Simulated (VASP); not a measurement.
# Al94CN96 (a cell with a defect) in VASP: electric field gradients with PBE

Aim: the electric field gradients of Al94CN96 (a cell with a defect) with PBE.

Program: VASP 6.6.1. These are calculated values, not measurements. Logs are shortened: lines on timing, memory, paths and dates and some standing lists are left out, and cuts for length are marked.

**1. The cell of the first run**

The cell holds a defect, 191 atoms: a = 12.519 Å, b = 12.519 Å, c = 15.052 Å, α = 90.00°, β = 90.00°, γ = 120.00°.

**2. Electric field gradients, PBE, collinear spin**

Contents of INCAR:

```
SYSTEM = Al94CN96
PREC = Accurate
ENCUT = 520
EDIFF = 1E-8
ISMEAR = -1
SIGMA = 0.01
LREAL = Auto
LASPH = .TRUE.
NELM = 150
ALGO = Normal
ISIF = 2
LWAVE = .FALSE.
LCHARG = .FALSE.
ISPIN = 2
MAGMOM = 0 0 0 0 0 0 0 0 0 0 0 0 0 0 0 0 0 0 0 0 0 0 0 0 0 0 0 0 0 0 0 0 0 0 0 0 0 0 0 0 0 0 0 0 0 0 0 0 0 0 0 0 0 0 0 0 0 0 0 0 0 0 0 0 0 0 0 0 0 0 0 0 0 0 0 0 0 0 0 0 0 0 0 0 0 0 0 0 0 0 0 0 0 0 0 0 0 0 0 0 0 0 0 0 0 0 0 0 0 0.03 0 0 0 0 0 0.02 0 0 0 0 0 0 0 0 0 0 0 0 0 0 0.01 0 0 0.03 0 0 0 0 0 0 0 0 0 0 0 0 0 0 0 0 0 0 0 0 0.01 0 0.01 0.3 0 0 0.01 0 0 0.02 0 0 0 0 0 0 0 0 0 0 0 0 0 0 0.01 0 0 0.31 0 0 0.01 0 0 0 0 0 0
LORBIT = 11
NUPDOWN = 1.0
GGA = PE
LEFG = .TRUE.
NELECT = 767.0
NBANDS = 488
NCORE = 2
```

Contents of KPOINTS:

```
Automatic mesh
0
G
  1 1 1
  0 0 0
```

Contents of POSCAR:

```
Al94CN96
1.0
   12.5190278256      0.0000001155      0.0000000000
   -6.2595140128     10.8417960699      0.0000000000
    0.0000000000      0.0000000000     15.0522098894
Al N C
94 96 1
Direct
    0.1675168810      0.0843326081      0.1662890169
    0.0845078666      0.1677306503      0.3335985131
    0.1649388060      0.0823027165      0.5008954752
    0.0836572157      0.1675211244      0.6666960099
    0.1672514122      0.0841235695      0.8330210739
    0.0837808508      0.1674506641      0.9999466548
[... 183 lines left out ...]
    0.8338978309      0.9180439971      0.7937522829
    0.5549862350      0.3602438572      0.3431928589
```

Potentials or basis: VASP PAW PBE potentials, release 64 (Al, N, C).

On the command line:

```sh
$ cat potpaw_PBE.64/Al/POTCAR potpaw_PBE.64/N/POTCAR potpaw_PBE.64/C/POTCAR > POTCAR
$ mpirun -np 8 vasp_std > vasp.out
```

OUTCAR:

```text
SYSTEM = Al94CN96
   PREC = Accurate
   ENCUT = 520
   EDIFF = 1E-8
   ISMEAR = -1
   LREAL = Auto
   LASPH = .TRUE.
   NELM = 150
   ISIF = 2
   ISPIN = 2
   LORBIT = 11
   NUPDOWN = 1.0
   GGA = PE
   NELECT = 767.0

 ion  position               nearest neighbor table
   1  0.168  0.084  0.166- 114 1.90  96 1.90 120 1.91  95 1.92  30 3.08   6 3.09  24 3.09   2 3.10
                            20 3.11  26 3.11   7 3.12  25 3.12  71 3.14  89 3.14  19 3.14  31 3.19
   2  0.085  0.168  0.334- 167 1.90  95 1.90 101 1.91  98 1.91   9 3.08   7 3.08  73 3.09   3 3.09
                             1 3.10  71 3.10   8 3.13  20 3.13  90 3.13  26 3.15  72 3.15  32 3.19
   3  0.165  0.082  0.501- 116 1.88 122 1.89  98 1.90  97 1.91  22 3.07   4 3.08  26 3.08  28 3.08
                            20 3.09   2 3.09  73 3.12  33 3.12  91 3.12  21 3.13   9 3.13  27 3.14
   4  0.084  0.168  0.667-  97 1.90 169 1.90 103 1.90 100 1.92   3 3.08  75 3.09   5 3.09  11 3.09
                            73 3.09   9 3.10  10 3.12  74 3.13  22 3.13  92 3.13  28 3.14  34 3.14
   5  0.167  0.084  0.833- 118 1.89 124 1.90 100 1.90  99 1.92   4 3.09  24 3.09  22 3.09   6 3.10
                            28 3.10  30 3.10  35 3.12  93 3.12  29 3.13  11 3.13  75 3.13  23 3.13
   6  0.084  0.167  1.000- 171 1.90 105 1.90  99 1.90  96 1.92   1 3.09  71 3.09  11 3.09  75 3.09
                             5 3.10   7 3.10  12 3.13  94 3.13  36 3.13  24 3.13  30 3.13  76 3.13
   7  0.168  0.334  0.167-  96 1.90 126 1.90 102 1.91 101 1.92  36 3.08   2 3.08   8 3.09   6 3.10
                            12 3.10   1 3.12  32 3.14  71 3.14  13 3.14  37 3.14  77 3.17  31 3.19
   8  0.083  0.417  0.333- 107 1.90 104 1.91 101 1.94 173 1.94  13 3.08  77 3.09   7 3.09  15 3.09
                             9 3.09  79 3.09  14 3.12  38 3.12   2 3.13  72 3.13  78 3.21  32 3.21
   9  0.167  0.334  0.499-  98 1.90 104 1.90 128 1.91 103 1.92   2 3.08  34 3.09   8 3.09   4 3.10
[... 256 lines left out ...]
 180  0.836  0.669  0.123-  83 1.89  89 1.90  88 1.90  60 1.92
 181  0.917  0.583  0.627-  80 1.89  16 1.89  85 1.91  86 1.92
 182  0.851  0.677  0.455-  85 1.84  91 1.84  84 1.86
 183  0.917  0.583  0.960-  82 1.90  18 1.90  88 1.91  87 1.92
 184  0.838  0.670  0.795-  87 1.88  93 1.88  63 1.91  86 1.95
 185  0.920  0.839  0.292-  20 1.87  90 1.89  89 1.90  84 1.95
 186  0.834  0.919  0.126-  71 1.90  89 1.91  65 1.91  94 1.91
 187  0.917  0.835  0.627-  22 1.89  92 1.89  91 1.92  86 1.92
 188  0.834  0.919  0.460-  73 1.89  91 1.90  67 1.90  90 1.92
 189  0.918  0.836  0.960-  24 1.89  94 1.90  88 1.91  93 1.91
 190  0.834  0.918  0.794-  75 1.90  93 1.91  69 1.91  92 1.92
 191  0.555  0.360  0.343- 152 1.32 149 1.47 125 1.47  26 2.66  50 2.66

  LATTYP: Found a hexagonal cell.
 ALAT       =    12.5190278256
 C/A-ratio  =     1.2023465479

  Lattice vectors:

 A1 = (  12.5190278256,   0.0000001155,   0.0000000000)
 A2 = (  -6.2595140128,  10.8417960699,   0.0000000000)
 A3 = (   0.0000000000,   0.0000000000,  15.0522098894)

Analysis of symmetry for initial positions (statically):
=====================================================================
 Subroutine PRICEL returns:
 Original cell was already a primitive cell.

 Routine SETGRP: Setting up the symmetry group for a
 hexagonal supercell.

 Subroutine GETGRP returns: Found  1 space group operations
 (whereof  1 operations were pure point group operations)
 out of a pool of 24 trial point group operations.

The static configuration has the point symmetry C_1 .

Analysis of symmetry for dynamics (positions and initial velocities):
=====================================================================
 Subroutine PRICEL returns:
 Original cell was already a primitive cell.

 Routine SETGRP: Setting up the symmetry group for a
 hexagonal supercell.

 Subroutine GETGRP returns: Found  1 space group operations
 (whereof  1 operations were pure point group operations)
 out of a pool of 24 trial point group operations.

The dynamic configuration has the point symmetry C_1 .

Analysis of structural, dynamic, and magnetic symmetry:
=====================================================================
 Subroutine PRICEL returns:
 Original cell was already a primitive cell.

 Routine SETGRP: Setting up the symmetry group for a
 hexagonal supercell.

 Subroutine GETGRP returns: Found  1 space group operations
 (whereof  1 operations were pure point group operations)
 out of a pool of 24 trial point group operations.

The overall configuration has the point symmetry C_1 .

 Subroutine INISYM returns: Found  1 space group operations
 (whereof  1 operations are pure point group operations),
 and found     1 'primitive' translations

[... 139 lines left out ...]
  band No.  band energies     occupation
      1     -12.0787      1.00000
      2      -9.2306      1.00000
      3      -8.9115      1.00000
      4      -8.8236      1.00000
      5      -8.8232      1.00000
      6      -8.6414      1.00000
[... 387 lines left out ...]
    394      11.2961      0.00000
    395      11.3086      0.00000
 Fermi energy:         7.0315500960

 spin component 2

 k-point     1 :       0.0000    0.0000    0.0000
  band No.  band energies     occupation
      1     -12.0783      1.00000
      2      -9.2284      1.00000
      3      -8.9099      1.00000
      4      -8.8227      1.00000
      5      -8.8179      1.00000
      6      -8.6402      1.00000
[... 387 lines left out ...]
    394      11.2981      0.00000
    395      11.3093      0.00000
 [bands above 395 left out]

------------------------ aborting loop because EDIFF is reached ----------------------------------------

  FORCE on cell =-STRESS in cart. coord.  units (eV):
  Direction    XX          YY          ZZ          XY          YZ          ZX
  --------------------------------------------------------------------------------------
  -------------------------------------------------------------------------------------
  Total       -0.8625511     17.8283175      2.4282821     -0.0022690     -1.0678583      0.0107200
  in kB       -0.6764307     13.9813412      1.9043098     -0.0017794     -0.8374369      0.0084069
  external PRESSURE =       5.0697401 kB  Pullay stress =       0.0000000 kB

 VOLUME and BASIS-vectors are now :
 -----------------------------------------------------------------------------
  energy-cutoff  :      520.00
  volume of cell :     2043.02
      direct lattice vectors                 reciprocal lattice vectors
    12.519027826  0.000000115  0.000000000     0.079878407  0.046117821  0.000000000
    -6.259514013 10.841796070  0.000000000    -0.000000001  0.092235640  0.000000000
     0.000000000  0.000000000 15.052209889     0.000000000  0.000000000  0.066435428

 POSITION                                       TOTAL-FORCE (eV/Angst)
 -----------------------------------------------------------------------------------
      1.56927      0.91432      2.50302         0.004473      0.001385      0.007649
      0.00804      1.81850      5.02139         0.008908     -0.004914     -0.002219
      1.54970      0.89231      7.53958         0.001491      0.000989      0.001840
     -0.00129      1.81623     10.03525         0.007959     -0.000656     -0.001219
      1.56725      0.91205     12.53881         0.005252      0.001406     -0.001784
      0.00070      1.81547     15.05141         0.007265      0.003346      0.002451
[... 183 lines left out ...]
      4.69308      9.95325     11.94773        -0.001480     -0.003351      0.004670
      4.69294      3.90569      5.16581        -0.000005      0.010420     -0.031458
 -----------------------------------------------------------------------------------
    total drift:                               -0.015100      0.051276      0.037386

  FREE ENERGIE OF THE ION-ELECTRON SYSTEM (eV)
  ---------------------------------------------------
  free  energy   TOTEN  =     -1409.7431817062 eV

  energy  without entropy=    -1409.7412993211  energy(sigma->0) =    -1409.74224051

 Electric field gradients (V/A^2)
---------------------------------------------------------------------
 ion       V_xx      V_yy      V_zz      V_xy      V_xz      V_yz
---------------------------------------------------------------------
   1      -1.941    -4.203     6.144     0.903    -1.234    -1.653
   2      -3.415    -0.850     4.265    -1.765    -0.126     0.064
   3      -0.825    -4.443     5.268     0.616     1.444    -2.547
   4      -3.667    -2.175     5.842    -0.105    -0.223     0.011
   5      -2.624    -4.307     6.930    -0.080     0.705    -0.720
   6      -3.375    -2.548     5.923    -0.239    -0.393    -0.162
[... 183 lines left out ...]
 190       0.073    -0.448     0.375    -0.001     0.005     0.306
 191      -0.954    28.420   -27.466    -0.003     0.001    -6.534
---------------------------------------------------------------------

 Electric field gradients after diagonalization (V/A^2)
 (convention: |V_zz| > |V_xx| > |V_yy|)
----------------------------------------------------------------------
 ion       V_xx      V_yy      V_zz     asymmetry (V_yy - V_xx)/ V_zz
----------------------------------------------------------------------
   1      -4.654    -1.964     6.618       0.406
   2       4.269     0.047    -4.316       0.978
   3      -5.276    -0.848     6.125       0.723
   4      -3.679    -2.168     5.847       0.258
   5      -4.353    -2.675     7.028       0.239
   6      -3.459    -2.484     5.942       0.164
[... 183 lines left out ...]
 190       0.476     0.073    -0.549       0.735
 191     -28.220    -0.954    29.174       0.935
----------------------------------------------------------------------

           NMR quadrupolar parameters

 Cq : quadrupolar parameter    Cq=e*Q*V_zz/h
 eta: asymmetry parameters     (V_yy - V_xx)/ V_zz
 Q  : nuclear electric quadrupole moment in mb (millibarn)
----------------------------------------------------------------------
 ion       Cq(MHz)       eta       Q (mb)
----------------------------------------------------------------------
   1       0.016       0.406       1.000
   2      -0.010       0.978       1.000
   3       0.015       0.723       1.000
   4       0.014       0.258       1.000
   5       0.017       0.239       1.000
   6       0.014       0.164       1.000
[... 183 lines left out ...]
 190      -0.001       0.735       1.000
 191       0.071       0.935       1.000
----------------------------------------------------------------------

 total charge

# of ion       s       p       d       tot
------------------------------------------
    1        0.365   0.432   0.000   0.797
    2        0.365   0.432   0.000   0.797
    3        0.369   0.442   0.000   0.811
    4        0.365   0.432   0.000   0.798
    5        0.366   0.433   0.000   0.798
    6        0.365   0.432   0.000   0.797
[... 183 lines left out ...]
  190        1.220   2.630   0.000   3.850
  191        0.832   1.582   0.000   2.414
--------------------------------------------------
tot        152.430 294.421   0.000 446.851

 magnetization (x)

# of ion       s       p       d       tot
------------------------------------------
    1       -0.000  -0.000   0.000  -0.000
    2        0.000   0.000   0.000   0.000
    3        0.000   0.001   0.000   0.001
    4        0.000   0.000   0.000   0.000
    5       -0.000  -0.000   0.000  -0.000
    6       -0.000   0.000   0.000   0.000
[... 183 lines left out ...]
  190       -0.000  -0.000   0.000  -0.000
  191       -0.000  -0.001   0.000  -0.001
--------------------------------------------------
tot          0.015   0.650   0.000   0.665
```

It took 24 min on 8 MPI ranks of Intel Xeon Platinum 8488C (Sapphire Rapids), shared host; peak memory 0.64 GiB.

Results:

```yaml
Free_energy: -1409.7432 eV
Largest_force: 0.087 eV/Å
Net_moment: 1.00 μB per cell
Site_moments: Al -0.00, +0.00 (each value once); N +0.00, -0.00, +0.03, +0.01, +0.27 (each value once); C -0.00 μB
Largest_electric_field_gradient_by_atom: Al +6.6, -4.3, +6.1, +5.8, +7.0, +5.9, +5.7, -7.3, +5.0, +6.8, +6.9, +4.4, +4.5, +5.6, +6.4, +6.5, +5.3, +5.1, -11.9, +7.5, +19.8, +3.7, +5.4, +7.6, +22.0, +24.3, +20.0, -6.2, -6.7, +9.1, -6.4, -18.9, -8.0, +5.2, -5.5, +6.0, +7.7, +22.1, -26.7, -6.6, -22.3, -34.9, -26.4, +18.1, -5.2, -19.7, -7.4, +6.7, -6.5, -18.8, -26.3, -8.1, -9.0, -19.5 (each value once); N +3.3, +1.4, -0.6, +1.7, +2.0, +1.8, +12.5, -3.4, -2.2, -2.7, +3.0, -1.1, +0.8, -1.9, -2.4, -2.0, -1.2, +1.5, -4.3, +3.7, +3.5, -7.0, +2.4, +61.9, +9.7, +9.8, +5.0, -0.8, -4.7, +2.1, -2.3, +1.3, +1.6, +2.2, +4.1, -49.3, -4.9, -9.0, -7.5, +45.6, +1.1, -4.1, +4.4, -1.4, -4.4, -1.3, +12.6, +46.3, -4.2, +0.7, +3.1, -0.5 (each value once); C +29.2 V/Å²
Valence_electrons_inside_the_program's_atomic_spheres: Al 0.80, 0.81, 0.78, 0.79, 0.77 (each value once); N 3.85, 3.83, 3.84, 3.87, 3.86, 3.81, 3.90, 3.79 (each value once); C 2.41
```

Caveat: the k points lie up to 0.58 Å⁻¹ apart; the cell carries a net charge on a neutralising background, which shifts energy and pressure; the cell is charged against a uniform background, so pressure and absolute levels hang on convention; without QUAD_EFG the Cq values of the log hold for a quadrupole moment of 1 mb, not for the nuclei; the total moment is fixed, so each spin has its own Fermi level and the state may be an excited one.
